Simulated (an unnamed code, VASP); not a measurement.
In2BAs3: VASP beside the unnamed code

INCAR

```
PREC = Accurate
ENCUT = 600
EDIFF = 1E-6
ISMEAR = 0
SIGMA = 0.1
LREAL = False
LASPH = True
NELM = 80
ALGO = Normal
ISIF = 3
LWAVE = False
LCHARG = False
GGA = PE
IBRION = 2
NSW = 90
EDIFFG = -0.04
```

File KPOINTS:

```
regular mesh
0
Gamma
  6 6 4
```

Contents of POSCAR:

```
In2BAs3
1.0
    4.7285827400      0.0000000000      0.0000000000
   -2.3642913700      4.0950727800      0.0000000000
    0.0000000000      0.0000000000      6.8742569000
In B As
2 1 3
Direct
    0.0000000000      0.0000000000      0.7844641100
    0.0000000000      0.0000000000      0.2155358900
    0.0000000000      0.0000000000      0.5000000000
    0.5000000000      0.0000000000      0.0000000000
    0.0000000000      0.5000000000      0.0000000000
    0.5000000000      0.5000000000      0.0000000000
```

Input for the unnamed code:

```yaml
crystal:
  lattice:
    - [4.72858274, 0.0, 0.0]
    - [-2.36429137, 4.09507278, 0.0]
    - [0.0, 0.0, 6.8742569]
  atoms:
    - { symbol: In, position: [0.0, 0.0, 0.78446411] }
    - { symbol: In, position: [0.0, 0.0, 0.21553589] }
    - { symbol: B, position: [0.0, 0.0, 0.5] }
    - { symbol: As, position: [0.5, 0.0, 0.0] }
    - { symbol: As, position: [0.0, 0.5, 0.0] }
    - { symbol: As, position: [0.5, 0.5, 0.0] }
basis:
  ecutwfc: 420
kpoints:
  mp_grid: { grid: [6, 6, 4] }
hamiltonian:
  xc: pbe
scf:
  occupations: { method: gaussian, width: 0.1 }
  lower_state_search: "off"
output:
  forces: true
  stress: true
  eigenvalues: true
relax:
  adjacent_minimum: "off"
  f_tol: 0.04
  max_steps: 70
  cell: { stress_tol: 0.4 }
```

Alike in both runs: task relaxation of cell and atoms; functional PBE; k mesh 6 × 6 × 4; occupations gaussian, width 0.1 eV; no spin polarisation.

|  | VASP | unnamed code |
| --- | --- | --- |
| version | VASP 6.6.1 | unnamed code |
| potentials or method | VASP PAW PBE potentials, release 64 (In_d, B, As), cutoff 600 eV | scalar-relativistic, plane waves, PAW |
| valence electrons in the cell | 44 | 74 |

The unnamed code gave:

| Property | Result |
| --- | --- |
| gap on the k mesh at the Fermi level, each at its own relaxed structure (eV) | none |
| relaxed volume (Å³/atom) | 32.28 |
| relaxed cell length with the largest relative difference (Å) | 7.490 |

Question: What did VASP give for the same quantities?

Answer: gap on the k mesh at the Fermi level, each at its own relaxed structure (eV): none; relaxed volume (Å³/atom): 32.46; relaxed cell length with the largest relative difference (Å): 7.510.

A gap of «none» marks a metal or a gap that the smearing closes. VASP's potentials hold 44 valence electrons a cell and the unnamed code's 74, so a difference there can come from the potentials and not from the codes.

Noted on VASP's run: the volume moved by over 15 %.

Run times:

|  | VASP | unnamed code |
| --- | --- | --- |
| wall time | not given | 146 s |
| run on | 1 core | 1 thread |
| processor | Intel Xeon 6975P-C (Granite Rapids) | Intel Xeon at 2.5 GHz (Skylake/Cascade Lake) |
| launch command | `mpirun -np 1 vasp_std > vasp.out` | `dft run input.yaml --threads 1 --pin off --max-ram 2560MiB --backend cpu --events-out ev --progress --plain --runs-dir out` |

Each time is that of a single run on a shared host, so it is rough. The unnamed code's time covers its whole relaxation, of 8 steps. The unnamed code was a development build. These times show the scale of the cost.
